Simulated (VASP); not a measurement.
Here is a VASP 6.6.1 calculation.

INCAR

```
SYSTEM = Be5ZnO6
  PREC = Accurate
  ENCUT = 520
  EDIFF = 1E-6
  ISMEAR = -1
  SIGMA = 0.05
  LREAL = .False.
  LASPH = .True.
  NELM = 120
  ALGO = Normal
  ISIF = 2
  LWAVE = .False.
  LCHARG = .False.
  GGA = PS
  NELECT = 59.0
  NBANDS = 41
  GGA_COMPAT = .False.
```

The input KPOINTS:

```
Automatic mesh
0
Gamma
  4 4 1
  0 0 0
```

Contents of POSCAR:

```
Be5ZnO6
1.0
    3.2299240000      0.0000000000      0.0000000000
   -1.6149620000      2.7971960000      0.0000000000
    0.0000000000      0.0000000000     11.8500920000
Zn Be O
1 5 6
Direct
    0.6782440000      0.3366520000      0.2169600000
    0.6746880000      0.3107850000      0.5794630000
    0.6510840000      0.2933760000      0.9016530000
    0.3068710000      0.6432840000      0.4273650000
    0.3024350000      0.6637580000      0.7331850000
    0.3421320000      0.6809670000      0.0577070000
    0.3217990000      0.6580260000      0.1650080000
    0.3144500000      0.6397780000      0.5479930000
    0.3132830000      0.6806800000      0.8588850000
    0.6658870000      0.3309100000      0.3911030000
    0.6674430000      0.3298450000      0.6923770000
    0.6384970000      0.2802100000      0.0032160000
```

Potentials or basis: VASP PAW PBE potentials, release 64 (Zn, Be, O).

The run is started by

```sh
$ cat potpaw_PBE.64/Zn/POTCAR potpaw_PBE.64/Be/POTCAR potpaw_PBE.64/O/POTCAR > POTCAR
$ mpirun -np 1 vasp_std > vasp.out
```

Task: What does it give for the largest force?

Result: 15.541 eV/Å.

Forces on the atoms (eV/Å):
```
Zn   -0.540  -0.303   2.163
Be    0.163  -0.095  -6.931
Be    0.385   0.190 -14.971
Be    0.013  -0.012  -3.595
Be   -0.078  -0.043  -1.607
Be    0.172   0.840  -9.738
O     0.356  -0.237   7.497
O    -0.058   0.220   3.321
O     0.002  -0.243   0.173
O     0.034  -0.060   0.949
O    -0.122   0.033   7.204
O    -0.326  -0.289  15.535
```

Caveat: the k points lie up to 0.56 Å⁻¹ apart; the cell carries a net charge on a neutralising background, which shifts energy and pressure; the PAW data sets were made with another functional, which shifts forces and pressure a little; an odd number of electrons without spin polarisation forces a metal; a magnetic or distorted state may lie lower.

The PBEsol single point behind this (12 atoms in its input) took 25 s (wall time) on one MPI rank of Intel Xeon 6975P-C (Granite Rapids). The host was shared with other jobs, which can slow a run.
